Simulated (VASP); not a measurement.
# Te (P3_121) in VASP: single point with r2SCAN

Aim: the single point of Te with r2SCAN.

Everything below comes from runs of VASP 6.6.1. Logs are shortened: lines on timing, memory, paths and dates and some standing lists are left out, and cuts for length are marked.

## 1. The cell of the first run

The structure is trigonal, space group P3_121 (No. 152). Conventional cell: a = 4.624 Å, b = 4.624 Å, c = 5.903 Å, α = 90.00°, β = 90.00°, γ = 120.00°. Te (site symmetry 2) has 6 Te at 2.83 to 3.62 Å within 3.7 Å.

## 2. Single point, r2SCAN

The input, POSCAR:

```
Te
1.0
    4.6239909628      0.0000000000      0.0000000000
   -2.3119954814      4.0044936407      0.0000000000
    0.0000000000      0.0000000000      5.9033772839
Te
3
Direct
    0.2533568611      0.0000000000      0.3333333333
    0.0000000000      0.2533568611      0.6666666667
    0.7466431389      0.7466431389      0.0000000000
```

The input, INCAR.step1:

```
SYSTEM = Te
PREC     = Accurate       ! precision mode
ENCUT    = 520            ! plane-wave cutoff, eV
ISMEAR   = 0              ! smearing method
SIGMA    = 0.01           ! smearing width, eV
LREAL    = .False.        ! projectors in reciprocal space
LASPH    = .True.         ! aspherical terms in the spheres
NELM     = 60             ! most SCF steps
NBANDS   = 16             ! bands
GGA      = PE             ! functional
ALGO     = Normal         ! electronic algorithm
EDIFF    = 1E-4           ! SCF threshold, eV
LWAVE    = .True.         ! write WAVECAR
LCHARG   = .False.        ! write CHGCAR
```

The input, INCAR.step2:

```
SYSTEM = Te
PREC     = Accurate       ! precision mode
ENCUT    = 520            ! plane-wave cutoff, eV
EDIFF    = 1E-7           ! SCF threshold, eV
ISMEAR   = 0              ! smearing method
SIGMA    = 0.01           ! smearing width, eV
LREAL    = .False.        ! projectors in reciprocal space
LASPH    = .True.         ! aspherical terms in the spheres
NELM     = 60             ! most SCF steps
ALGO     = Normal         ! electronic algorithm
ISIF     = 2              ! what is computed and relaxed
LWAVE    = .False.        ! write WAVECAR
LCHARG   = .False.        ! write CHGCAR
METAGGA  = R2SCAN         ! meta-GGA
LMIXTAU  = .True.       
NBANDS   = 16             ! bands
ISTART   = 1
```

The input, KPOINTS:

```
Automatic mesh
0
Gamma
  9 9 6
  0 0 0
```

Potentials or basis: VASP PAW PBE potentials, release 64 (Te).

Launch:

```console
cat potpaw_PBE.64/Te/POTCAR > POTCAR
cp INCAR.step1 INCAR
mpirun -np 1 vasp_std > vasp.out
cp INCAR.step2 INCAR
mpirun -np 1 vasp_std > vasp.out
```

OUTCAR:

```text
SYSTEM = Te
   PREC = Accurate
   ENCUT = 520
   EDIFF = 1E-7
   ISMEAR = 0
   LREAL = .False.
   LASPH = .True.
   NELM = 60
   ISIF = 2
   METAGGA = R2SCAN
   ISTART = 1

 ion  position               nearest neighbor table
   1  0.253  0.000  0.333-   3 2.83   2 2.83   3 3.62   3 3.62   2 3.62   2 3.62
   2  0.000  0.253  0.667-   3 2.83   1 2.83   3 3.62   3 3.62   1 3.62   1 3.62
   3  0.747  0.747  0.000-   1 2.83   2 2.83   1 3.62   2 3.62   2 3.62   1 3.62

  LATTYP: Found a hexagonal cell.
 ALAT       =     4.6239909628
 C/A-ratio  =     1.2766844337

  Lattice vectors:

 A1 = (   4.6239909628,   0.0000000000,   0.0000000000)
 A2 = (  -2.3119954814,   4.0044936407,   0.0000000000)
 A3 = (   0.0000000000,   0.0000000000,   5.9033772839)

Analysis of symmetry for initial positions (statically):
=====================================================================
 Subroutine PRICEL returns:
 Original cell was already a primitive cell.

 Routine SETGRP: Setting up the symmetry group for a
 hexagonal supercell.

 Subroutine GETGRP returns: Found  6 space group operations
 (whereof  2 operations were pure point group operations)
 out of a pool of 24 trial point group operations.

The static configuration has the point symmetry C_2 .
 The point group associated with its full space group is D_3 .

Analysis of symmetry for dynamics (positions and initial velocities):
=====================================================================
 Subroutine PRICEL returns:
 Original cell was already a primitive cell.

 Routine SETGRP: Setting up the symmetry group for a
 hexagonal supercell.

 Subroutine GETGRP returns: Found  6 space group operations
 (whereof  2 operations were pure point group operations)
 out of a pool of 24 trial point group operations.

The dynamic configuration has the point symmetry C_2 .
 The point group associated with its full space group is D_3 .

 Subroutine INISYM returns: Found  6 space group operations
 (whereof  2 operations are pure point group operations),
 and found     1 'primitive' translations

----------------------------------------------------------------------------------------

                                     Primitive cell

  volume of cell :     109.3113

  direct lattice vectors                    reciprocal lattice vectors
     4.623990963  0.000000000  0.000000000     0.216263398  0.124859731  0.000000000
    -2.311995481  4.004493641  0.000000000     0.000000000  0.249719463  0.000000000
[... 90 lines left out ...]
   NSW    =      0    number of steps for IOM
   IBRION =     -1    ionic relax: 0-MD 1-quasi-New 2-CG
   NFREE  =      0    steps in history (QN), initial steepest desc. (CG)
   ISIF   =      2    stress and relaxation
   ISYM   =      2    0-nonsym 1-usesym 2-fastsym
   POTIM  = 0.5000    time-step for ionic-motion
   TEBEG  =    0.0;   TEEND  =   0.0 temperature during run
   PSTRESS=    0.0 pullay stress
   NELECT =      18.0000    total number of electrons
   NUPDOWN=      -1.0000    fix difference up-down
   EMIN   =  10.00;   EMAX   =-10.00  energy-range for DOS
   EFERMI =   0.00;   METHOD = LEGACY
   ISMEAR =     0;   SIGMA  =   0.01  broadening in eV -4-tet -1-fermi 0-gaus
   EFERMI_NEDOS =   21; number of points for ismear=-14 and -15
   IALGO  =     38    algorithm
   IMIX   =      4    mixing-type and parameters
     AMIX     =   0.40;   BMIX     =  1.00
     AMIX_MAG =   1.60;   BMIX_MAG =  1.00
  volume/ion in A,a.u.               =      36.44       245.89
  Fermi-wavevector in a.u.,A,eV,Ry     =   0.897313  1.695676 10.955011  0.805171
  Thomas-Fermi vector in A             =   2.019881
   LORBIT       =      0    0 simple, 1 ext, 2 COOP (PROOUT), +10 PAW based schemes
   METAGGA = R2SCAN    functional components
   LHFCALC =     F    Hartree Fock is set to
   AEXX    =    0.0000 exact exchange contribution
   IVDW    =     0    specifies the selected vdW correction
   LEPSILON=     F    determine dielectric tensor
   LRPA    =     F    only Hartree local field effects (RPA)
 non-spin polarized calculation
 Gauss-broadening in eV      SIGMA  =   0.01
  energy-cutoff  :      520.00
  volume of cell :      109.31
 maximum number of plane-waves:      2974
 NGX is ok and might be reduce to    36

 number of electron      17.9999999 magnetization

 Free energy of the ion-electron system (eV)
  ---------------------------------------------------
  ext. energy  EPLUGINS =         0.00000000
  ---------------------------------------------------
  free energy    TOTEN  =       -76.24626605 eV

  energy without entropy =      -76.24626605  energy(sigma->0) =      -76.24626605

 E-fermi :   4.9124     XC(G=0):  -9.1286

 val. band max:        4.8629609225   @ k =   0.3333   0.3333   0.5000
 cond. band min:       5.4278710768   @ k =   0.3333   0.3333   0.5000
 fundamental gap:      0.5649101543
 Fermi energy:         4.9124189833

 k-point     1 :       0.0000    0.0000    0.0000
  band No.  band energies     occupation
      1      -8.9510      2.00000
      2      -5.5364      2.00000
      3      -5.5364      2.00000
      4       1.7073      2.00000
      5       1.9232      2.00000
      6       1.9232      2.00000
[... 433 lines left out ...]
      3      -4.9311      2.00000
      4       0.2715      2.00000
      5       0.6797      2.00000
      6       1.6713      2.00000
[... 8 lines left out ...]
     15      12.4005      0.00000
     16      12.8552      0.00000

 [... further k-points ...]

------------------------ aborting loop because EDIFF is reached ----------------------------------------

  FORCE on cell =-STRESS in cart. coord.  units (eV):
  Direction    XX          YY          ZZ          XY          YZ          ZX
  --------------------------------------------------------------------------------------
  -------------------------------------------------------------------------------------
  Total        0.0130572      0.0130572      0.0472562      0.0000000      0.0000000      0.0000000
  in kB        0.1913802      0.1913802      0.6926352      0.0000000      0.0000000      0.0000000
  external PRESSURE =       0.3584652 kB  Pullay stress =       0.0000000 kB

 VOLUME and BASIS-vectors are now :
 -----------------------------------------------------------------------------
  energy-cutoff  :      520.00
  volume of cell :      109.31
      direct lattice vectors                 reciprocal lattice vectors
     4.623990963  0.000000000  0.000000000     0.216263398  0.124859731  0.000000000
    -2.311995481  4.004493641  0.000000000     0.000000000  0.249719463  0.000000000
     0.000000000  0.000000000  5.903377284     0.000000000  0.000000000  0.169394560

 POSITION                                       TOTAL-FORCE (eV/Angst)
 -----------------------------------------------------------------------------------
      1.17152      0.00000      1.96779         0.029337      0.000000      0.000000
     -0.58576      1.01457      3.93558        -0.014668      0.025406      0.000000
      1.72624      2.98993      0.00000        -0.014668     -0.025406      0.000000
 -----------------------------------------------------------------------------------
    total drift:                               -0.000000     -0.000000      0.000000

  FREE ENERGIE OF THE ION-ELECTRON SYSTEM (eV)
  ---------------------------------------------------
  free  energy   TOTEN  =       -76.2462660526 eV

  energy  without entropy=      -76.2462660526  energy(sigma->0) =      -76.24626605
```

OUTCAR.step1:

```text
SYSTEM = Te
   PREC = Accurate
   ENCUT = 520
   ISMEAR = 0
   LREAL = .False.
   LASPH = .True.
   NELM = 60
[... 683 lines left out ...]
      1.17152      0.00000      1.96779         0.272640      0.000000      0.000000
     -0.58576      1.01457      3.93558        -0.136320      0.236113      0.000000
      1.72624      2.98993      0.00000        -0.136320     -0.236113     -0.000000
 -----------------------------------------------------------------------------------
    total drift:                                0.000000     -0.000000      0.000000

  FREE ENERGIE OF THE ION-ELECTRON SYSTEM (eV)
  ---------------------------------------------------
  free  energy   TOTEN  =        -9.4082647599 eV

  energy  without entropy=       -9.4082647599  energy(sigma->0) =       -9.40826476
```

It took 5.1 min on 1 thread of Intel Xeon 8481C, shared host; peak memory 0.3 GiB.

What came out:

* Free energy: -76.2463 eV
* Pressure: 0.0 GPa
* Largest force: 0.029 eV/Å
* Band gap on the k mesh: 0.56 eV

Forces in eV/Å, atoms in the order of the input:
```
Te   0.029  0.000  0.000
Te  -0.015  0.025  0.000
Te  -0.015 -0.025  0.000
```

Caveat: the PAW data sets were made with another functional, which shifts forces and pressure a little; spin-orbit coupling is left out, which moves the levels of the heavy elements. A k mesh can miss the band edges.
